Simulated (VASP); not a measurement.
# Sc3Al in VASP: settings compared

Sc3Al is run at these levels: r2SCAN, PBEsol; tasks: single point.

All numbers are computed with VASP 6.6.1; they aren't measurements. Logs are shortened: lines on timing, memory, paths and dates and some standing lists are left out, and cuts for length are marked.

## 1. The cell of the first run

It takes space group Pm-3m (No. 221, cubic). Conventional cell: a = 4.432 Å, b = 4.432 Å, c = 4.432 Å, α = 90.00°, β = 90.00°, γ = 90.00°. Within 4.1 Å of Sc (site symmetry 4/mmm) lie 8 Sc at 3.13 Å and 4 Al at 3.13 Å. Al (site symmetry m-3m) has 12 Sc at 3.13 Å within 4.1 Å.

## 2. Single point, r2SCAN

File POSCAR:

```
Sc3Al
1.0
    4.4319878233      0.0000000000      0.0000000000
    0.0000000000      4.4319878233      0.0000000000
    0.0000000000      0.0000000000      4.4319878233
Sc Al
3 1
Direct
    0.5000000000      0.0000000000      0.5000000000
    0.0000000000      0.5000000000      0.5000000000
    0.5000000000      0.5000000000      0.0000000000
    0.0000000000      0.0000000000      0.0000000000
```

File INCAR.step1:

```
SYSTEM = Sc3Al
  PREC = Accurate
  ENCUT = 520
  ISMEAR = 0
  SIGMA = 0.05
  LREAL = .FALSE.
  LASPH = .TRUE.
  NELM = 60
  NBANDS = 26
  GGA = PE
  ALGO = Normal
  EDIFF = 1E-4
  LWAVE = .TRUE.
  LCHARG = .FALSE.
```

File INCAR.step2:

```
SYSTEM = Sc3Al
  PREC = Accurate
  ENCUT = 520
  EDIFF = 1E-6
  ISMEAR = 0
  SIGMA = 0.05
  LREAL = .FALSE.
  LASPH = .TRUE.
  NELM = 60
  ALGO = Normal
  ISIF = 2
  LWAVE = .FALSE.
  LCHARG = .FALSE.
  METAGGA = R2SCAN
  LMIXTAU = .TRUE.
  NBANDS = 26
  ISTART = 1
```

File KPOINTS:

```
Automatic mesh
0
G
  8 8 8
  0 0 0
```

Potentials or basis: VASP PAW PBE potentials, release 64 (Sc_sv, Al).

The run is started by

```
$ cat potpaw_PBE.64/Sc_sv/POTCAR potpaw_PBE.64/Al/POTCAR > POTCAR
$ cp INCAR.step1 INCAR
$ mpirun -np 1 vasp_std > vasp.out
$ cp INCAR.step2 INCAR
$ mpirun -np 1 vasp_std > vasp.out
```

OUTCAR:

```text
SYSTEM = Sc3Al
   PREC = Accurate
   ENCUT = 520
   EDIFF = 1E-6
   ISMEAR = 0
   LREAL = .FALSE.
   LASPH = .TRUE.
   NELM = 60
   ISIF = 2
   METAGGA = R2SCAN
   ISTART = 1

 ion  position               nearest neighbor table
   1  0.500  0.000  0.500-   2 3.13   3 3.13   4 3.13   3 3.13   4 3.13   2 3.13   3 3.13   3 3.13
                             2 3.13   4 3.13   4 3.13   2 3.13
   2  0.000  0.500  0.500-   1 3.13   3 3.13   4 3.13   3 3.13   4 3.13   1 3.13   4 3.13   4 3.13
                             1 3.13   3 3.13   3 3.13   1 3.13
   3  0.500  0.500  0.000-   1 3.13   2 3.13   4 3.13   1 3.13   2 3.13   1 3.13   4 3.13   1 3.13
                             2 3.13   4 3.13   2 3.13   4 3.13
   4  0.000  0.000  0.000-   1 3.13   2 3.13   3 3.13   1 3.13   2 3.13   2 3.13   3 3.13   2 3.13
                             1 3.13   3 3.13   1 3.13   3 3.13

  LATTYP: Found a simple cubic cell.
 ALAT       =     4.4319878233

  Lattice vectors:

 A1 = (   4.4319878233,   0.0000000000,   0.0000000000)
 A2 = (   0.0000000000,   4.4319878233,   0.0000000000)
 A3 = (   0.0000000000,   0.0000000000,   4.4319878233)

Analysis of symmetry for initial positions (statically):
=====================================================================
 Subroutine PRICEL returns:
 Original cell was already a primitive cell.

 Routine SETGRP: Setting up the symmetry group for a
 simple cubic supercell.

 Subroutine GETGRP returns: Found 48 space group operations
 (whereof 48 operations were pure point group operations)
 out of a pool of 48 trial point group operations.

The static configuration has the point symmetry O_h .

Analysis of symmetry for dynamics (positions and initial velocities):
=====================================================================
 Subroutine PRICEL returns:
 Original cell was already a primitive cell.

 Routine SETGRP: Setting up the symmetry group for a
 simple cubic supercell.

 Subroutine GETGRP returns: Found 48 space group operations
 (whereof 48 operations were pure point group operations)
 out of a pool of 48 trial point group operations.

The dynamic configuration has the point symmetry O_h .

 Subroutine INISYM returns: Found 48 space group operations
 (whereof 48 operations are pure point group operations),
 and found     1 'primitive' translations

----------------------------------------------------------------------------------------

                                     Primitive cell

  volume of cell :      87.0554

  direct lattice vectors                    reciprocal lattice vectors
     4.431987823  0.000000000  0.000000000     0.225632389  0.000000000  0.000000000
     0.000000000  4.431987823  0.000000000     0.000000000  0.225632389  0.000000000
     0.000000000  0.000000000  4.431987823     0.000000000  0.000000000  0.225632389

  length of vectors
     4.431987823  4.431987823  4.431987823     0.225632389  0.225632389  0.225632389

  position of ions in fractional coordinates (direct lattice)
     0.500000000  0.000000000  0.500000000
     0.000000000  0.500000000  0.500000000
     0.500000000  0.500000000  0.000000000
     0.000000000  0.000000000  0.000000000

  ion indices of the primitive-cell ions
   primitive index   ion index
                 1           1
                 2           2
                 3           3
                 4           4

----------------------------------------------------------------------------------------

 KPOINTS: Automatic mesh

Automatic generation of k-mesh.
 Grid dimensions read from file:
 generate k-points for:    8    8    8

 Generating k-lattice:

  Cartesian coordinates                     Fractional coordinates (reciprocal lattice)
     0.028204049  0.000000000  0.000000000     0.125000000  0.000000000  0.000000000
     0.000000000  0.028204049  0.000000000     0.000000000  0.125000000  0.000000000
     0.000000000  0.000000000  0.028204049     0.000000000  0.000000000  0.125000000

  Length of vectors
     0.028204049  0.028204049  0.028204049

  Shift w.r.t. Gamma in fractional coordinates (k-lattice)
     0.000000000  0.000000000  0.000000000

 Subroutine IBZKPT returns following result:
 ===========================================

 Found     35 irreducible k-points:

 Following reciprocal coordinates:
            Coordinates               Weight
  0.000000  0.000000  0.000000      1.000000
  0.125000  0.000000  0.000000      6.000000
  0.250000  0.000000  0.000000      6.000000
  0.375000  0.000000  0.000000      6.000000
  0.500000  0.000000  0.000000      3.000000
  0.125000  0.125000  0.000000     12.000000
[... 16 lines left out ...]
  0.375000  0.375000  0.125000     24.000000
  0.500000  0.375000  0.125000     24.000000
 [... further k-points ...]
   k-points           NKPTS =     35   k-points in BZ     NKDIM =     35   number of bands    NBANDS=     26
   number of dos      NEDOS =    301   number of ions     NIONS =      4
   total plane-waves  NPLWV =  46656
   dimension x,y,z NGX =    36 NGY =   36 NGZ =   36
   dimension x,y,z NGXF=    72 NGYF=   72 NGZF=   72
   ions per type =               3   1
   NGX,Y,Z   is equivalent  to a cutoff of  13.50, 13.50, 13.50 a.u.
   NGXF,Y,Z  is equivalent  to a cutoff of  27.01, 27.01, 27.01 a.u.
 SYSTEM =  Sc3Al
   PREC   = accura    normal or accurate (medium, high low for compatibility)
   ISTART =      1    job   : 0-new  1-cont  2-samecut
   ICHARG =      0    charge: 1-file 2-atom 10-const
   ISPIN  =      1    spin polarized calculation?
   LNONCOLLINEAR =      F non collinear calculations
   LSORBIT =      F    spin-orbit coupling
   LASPH  =      T    aspherical Exc in radial PAW
   ENCUT  =  520.0 eV  38.22 Ry    6.18 a.u.   8.24  8.24  8.24*2*pi/ulx,y,z
   NELM   =     60;   NELMIN=  2; NELMDL=  0     # of ELM steps
   EDIFF  = 0.1E-05   stopping-criterion for ELM
   LREAL  =      F    real-space projection
   EDIFFG = 0.1E-04   stopping-criterion for IOM
   NSW    =      0    number of steps for IOM
   IBRION =     -1    ionic relax: 0-MD 1-quasi-New 2-CG
   NFREE  =      0    steps in history (QN), initial steepest desc. (CG)
   ISIF   =      2    stress and relaxation
   ISYM   =      2    0-nonsym 1-usesym 2-fastsym
   POTIM  = 0.5000    time-step for ionic-motion
   TEBEG  =    0.0;   TEEND  =   0.0 temperature during run
   PSTRESS=    0.0 pullay stress
   NELECT =      36.0000    total number of electrons
   NUPDOWN=      -1.0000    fix difference up-down
   EMIN   =  10.00;   EMAX   =-10.00  energy-range for DOS
   EFERMI =   0.00;   METHOD = LEGACY
   ISMEAR =     0;   SIGMA  =   0.05  broadening in eV -4-tet -1-fermi 0-gaus
   EFERMI_NEDOS =   21; number of points for ismear=-14 and -15
   IALGO  =     38    algorithm
   IMIX   =      4    mixing-type and parameters
     AMIX     =   0.40;   BMIX     =  1.00
     AMIX_MAG =   1.60;   BMIX_MAG =  1.00
  volume/ion in A,a.u.               =      21.76       146.87
  Fermi-wavevector in a.u.,A,eV,Ry     =   1.219674  2.304850 20.240091  1.487605
  Thomas-Fermi vector in A             =   2.354918
   LORBIT       =      0    0 simple, 1 ext, 2 COOP (PROOUT), +10 PAW based schemes
   METAGGA = R2SCAN    functional components
   LHFCALC =     F    Hartree Fock is set to
   AEXX    =    0.0000 exact exchange contribution
   IVDW    =     0    specifies the selected vdW correction
   LEPSILON=     F    determine dielectric tensor
   LRPA    =     F    only Hartree local field effects (RPA)
 non-spin polarized calculation
 Gauss-broadening in eV      SIGMA  =   0.05
  energy-cutoff  :      520.00
  volume of cell :       87.06
 maximum number of plane-waves:      2360
 NGX is ok and might be reduce to    36
   NGX = 17   NGY = 17   NGZ = 17

 number of electron      35.9999990 magnetization

 Free energy of the ion-electron system (eV)
  ---------------------------------------------------
  ext. energy  EPLUGINS =         0.00000000
  ---------------------------------------------------
  free energy    TOTEN  =       -41.86129607 eV

  energy without entropy =      -41.85388505  energy(sigma->0) =      -41.85759056

 E-fermi :   4.8192     XC(G=0): -10.8039

 val. band max:        4.8153819442   @ k =   0.3750   0.1250   0.0000
 cond. band min:       4.8394166654   @ k =   0.5000   0.3750   0.1250
 fundamental gap:      0.0240347212
 Fermi energy:         4.8191946085

 k-point     1 :       0.0000    0.0000    0.0000
  band No.  band energies     occupation
      1     -46.8132      2.00000
      2     -46.7121      2.00000
      3     -46.7121      2.00000
      4     -24.6518      2.00000
      5     -24.6518      2.00000
      6     -24.6518      2.00000
[... 18 lines left out ...]
     25       7.2995      0.00000
     26       8.4967      0.00000

 k-point     2 :       0.1250    0.0000    0.0000
  band No.  band energies     occupation
      1     -46.8098      2.00000
      2     -46.7155      2.00000
      3     -46.7120      2.00000
      4     -24.6430      2.00000
      5     -24.6430      2.00000
      6     -24.6385      2.00000
[... 18 lines left out ...]
     25       7.4530      0.00000
     26       8.3320      0.00000

 k-point     3 :       0.2500    0.0000    0.0000
  band No.  band energies     occupation
      1     -46.8003      2.00000
      2     -46.7249      2.00000
      3     -46.7119      2.00000
      4     -24.6195      2.00000
      5     -24.6195      2.00000
      6     -24.6001      2.00000
[... 572 lines left out ...]
 k-point    23 :       0.3750    0.3750    0.1250
  band No.  band energies     occupation
      1     -46.7649      2.00000
      2     -46.7404      2.00000
      3     -46.7308      2.00000
      4     -24.6715      2.00000
      5     -24.5752      2.00000
      6     -24.4932      2.00000
[... 18 lines left out ...]
     25       7.2851      0.00000
     26       7.3857      0.00000

 k-point    24 :       0.5000    0.3750    0.1250
  band No.  band energies     occupation
      1     -46.7573      2.00000
      2     -46.7453      2.00000
      3     -46.7334      2.00000
      4     -24.6724      2.00000
      5     -24.5920      2.00000
      6     -24.4928      2.00000
[... 18 lines left out ...]
     25       7.2333      0.00000
     26       7.4004      0.00000

 [... further k-points ...]

------------------------ aborting loop because EDIFF is reached ----------------------------------------

  FORCE on cell =-STRESS in cart. coord.  units (eV):
  Direction    XX          YY          ZZ          XY          YZ          ZX
  --------------------------------------------------------------------------------------
  -------------------------------------------------------------------------------------
  Total       -0.0617964     -0.0617964     -0.0617964     -0.0000000     -0.0000000      0.0000000
  in kB       -1.1373073     -1.1373073     -1.1373073     -0.0000000     -0.0000000      0.0000000
  external PRESSURE =      -1.1373073 kB  Pullay stress =       0.0000000 kB

 VOLUME and BASIS-vectors are now :
 -----------------------------------------------------------------------------
  energy-cutoff  :      520.00
  volume of cell :       87.06
      direct lattice vectors                 reciprocal lattice vectors
     4.431987823  0.000000000  0.000000000     0.225632389  0.000000000  0.000000000
     0.000000000  4.431987823  0.000000000     0.000000000  0.225632389  0.000000000
     0.000000000  0.000000000  4.431987823     0.000000000  0.000000000  0.225632389

 POSITION                                       TOTAL-FORCE (eV/Angst)
 -----------------------------------------------------------------------------------
      2.21599      0.00000      2.21599         0.000000      0.000000      0.000000
      0.00000      2.21599      2.21599         0.000000      0.000000      0.000000
      2.21599      2.21599      0.00000         0.000000      0.000000      0.000000
      0.00000      0.00000      0.00000         0.000000      0.000000      0.000000
 -----------------------------------------------------------------------------------
    total drift:                                0.000000      0.000000      0.000000

  FREE ENERGIE OF THE ION-ELECTRON SYSTEM (eV)
  ---------------------------------------------------
  free  energy   TOTEN  =       -41.8612960715 eV

  energy  without entropy=      -41.8538850496  energy(sigma->0) =      -41.85759056
```

Wall time 6.8 min (1 thread of Intel Xeon 8259CL, shared host); peak memory 0.25 GiB.

What came out:

```
Free energy            : -41.8613 eV
Pressure               : -0.1 GPa
Band gap on the k mesh : zero (band 18 reaches 5.03 eV, above the bottom of band 19 at 3.39 eV)
```

Caveat: the PAW data sets were made with another functional, which shifts forces and pressure a little.

## 3. Single point, PBEsol

File INCAR:

```
ALGO = Normal ; EDIFF = 1E-6
ENCUT = 520 ; GGA = PS
ISIF = 2 ; ISMEAR = 0
LASPH = T ; LCHARG = T
LELF = T ; LREAL = F
LVHAR = T ; LWAVE = F
NBANDS = 26 ; NELM = 100
PREC = Accurate ; SIGMA = 0.05
```

File KPOINTS:

```
k-points
0
Gamma
  8 8 8
```

POSCAR: that of step 2 with these lines changed.

```diff
@@ -11,2 +11,2 @@
     0.5000000000      0.5000000000      0.0000000000
-    0.0000000000      0.0000000000      0.0000000000
+   -0.0022718068     -0.0089317900     -0.0065066857
```

Potentials or basis: VASP PAW PBE potentials, release 64 (Sc_sv, Al).

The run is started by

```
$ cat potpaw_PBE.64/Sc_sv/POTCAR potpaw_PBE.64/Al/POTCAR > POTCAR
$ mpirun -np 1 vasp_std > vasp.out
```

OUTCAR:

```text
EDIFF = 1E-6
   ENCUT = 520
   GGA = PS
   ISIF = 2
   ISMEAR = 0
   LASPH = T
   LREAL = F
   NELM = 100
   PREC = Accurate

 ion  position               nearest neighbor table
   1  0.500  0.000  0.500-   4 3.11   4 3.12   2 3.13   3 3.13   2 3.13   3 3.13   3 3.13   2 3.13
                             3 3.13   2 3.13   4 3.15   4 3.16
   2  0.000  0.500  0.500-   4 3.09   4 3.13   1 3.13   3 3.13   3 3.13   1 3.13   1 3.13   3 3.13
                             3 3.13   1 3.13   4 3.14   4 3.18
   3  0.500  0.500  0.000-   4 3.10   4 3.11   1 3.13   1 3.13   2 3.13   1 3.13   1 3.13   2 3.13
                             2 3.13   2 3.13   4 3.16   4 3.17
   4  0.998  0.991  0.993-   2 3.09   3 3.10   1 3.11   3 3.11   1 3.12   2 3.13   2 3.14   1 3.15
                             3 3.16   1 3.16   3 3.17   2 3.18

  LATTYP: Found a simple cubic cell.
 ALAT       =     4.4319878233

  Lattice vectors:

 A1 = (   4.4319878233,   0.0000000000,   0.0000000000)
[... 178 lines left out ...]
  free energy    TOTEN  =       -24.90784042 eV

  energy without entropy =      -24.89982285  energy(sigma->0) =      -24.90383164

 E-fermi :   4.5912     XC(G=0): -10.2001

 val. band max:        4.5885556029   @ k =   0.0000   0.3750   0.1250
 cond. band min:       4.6066454502   @ k =   0.0000  -0.2500   0.3750
 fundamental gap:      0.0180898473
 Fermi energy:         4.5912162138

 k-point     1 :       0.0000    0.0000    0.0000
  band No.  band energies     occupation
      1     -44.6331      2.00000
      2     -44.5330      2.00000
      3     -44.5324      2.00000
      4     -23.5275      2.00000
      5     -23.5273      2.00000
      6     -23.5272      2.00000
[... 685 lines left out ...]
     25       7.2279      0.00000
     26       7.5218      0.00000

 [... further k-points ...]

------------------------ aborting loop because EDIFF is reached ----------------------------------------

  FORCE on cell =-STRESS in cart. coord.  units (eV):
  Direction    XX          YY          ZZ          XY          YZ          ZX
  --------------------------------------------------------------------------------------
  -------------------------------------------------------------------------------------
  Total       -1.3054312     -1.3028998     -1.3044336      0.0033896      0.0097264      0.0024553
  in kB      -24.0253038    -23.9787158    -24.0069447      0.0623825      0.1790052      0.0451874
  external PRESSURE =     -24.0036547 kB  Pullay stress =       0.0000000 kB

 VOLUME and BASIS-vectors are now :
 -----------------------------------------------------------------------------
  energy-cutoff  :      520.00
  volume of cell :       87.06
      direct lattice vectors                 reciprocal lattice vectors
     4.431987823  0.000000000  0.000000000     0.225632389  0.000000000  0.000000000
     0.000000000  4.431987823  0.000000000     0.000000000  0.225632389  0.000000000
     0.000000000  0.000000000  4.431987823     0.000000000  0.000000000  0.225632389

 POSITION                                       TOTAL-FORCE (eV/Angst)
 -----------------------------------------------------------------------------------
      2.21599      0.00000      2.21599        -0.012178     -0.060423     -0.034732
      0.00000      2.21599      2.21599        -0.015356     -0.048052     -0.035148
      2.21599      2.21599      0.00000        -0.012247     -0.047767     -0.044000
      4.42192      4.39240      4.40315         0.039781      0.156242      0.113880
 -----------------------------------------------------------------------------------
    total drift:                                0.000032      0.000119      0.000089

  FREE ENERGIE OF THE ION-ELECTRON SYSTEM (eV)
  ---------------------------------------------------
  free  energy   TOTEN  =       -24.9078404178 eV

  energy  without entropy=      -24.8998228541  energy(sigma->0) =      -24.90383164
```

stdout:

```text
POSCAR found type information on POSCAR ScAl
 POSCAR found :  2 types and       4 ions
 scaLAPACK will be used
 -----------------------------------------------------------------------------
|                                                                             |
|                                                                             |
|     You enforced a specific xc type in the INCAR file but a different       |
|     I HOPE YOU KNOW WHAT YOU ARE DOING!                                     |
|                                                                             |
 -----------------------------------------------------------------------------

 LDA part: xc-table for (Slater+PW92), standard interpolation
 POSCAR, INCAR and KPOINTS ok, starting setup
 FFT: planning ... GRIDC
 FFT: planning ... GRID_SOFT
 FFT: planning ... GRID
 WAVECAR not read
 entering main loop
```

Wall time 14 min (1 thread of Intel Xeon 8259CL, shared host); peak memory 0.57 GiB.

What came out:

```yaml
Free_energy: -24.9078 eV
Pressure: -2.4 GPa
Largest_force: 0.197 eV/Å
Band_gap_on_the_k_mesh: zero (band 18 reaches 4.80 eV, above the bottom of band 19 at 3.49 eV)
```

Forces on the atoms (eV/Å):
```
Sc  -0.012 -0.060 -0.035
Sc  -0.015 -0.048 -0.035
Sc  -0.012 -0.048 -0.044
Al   0.040  0.156  0.114
```

Caveat: the PAW data sets were made with another functional, which shifts forces and pressure a little.
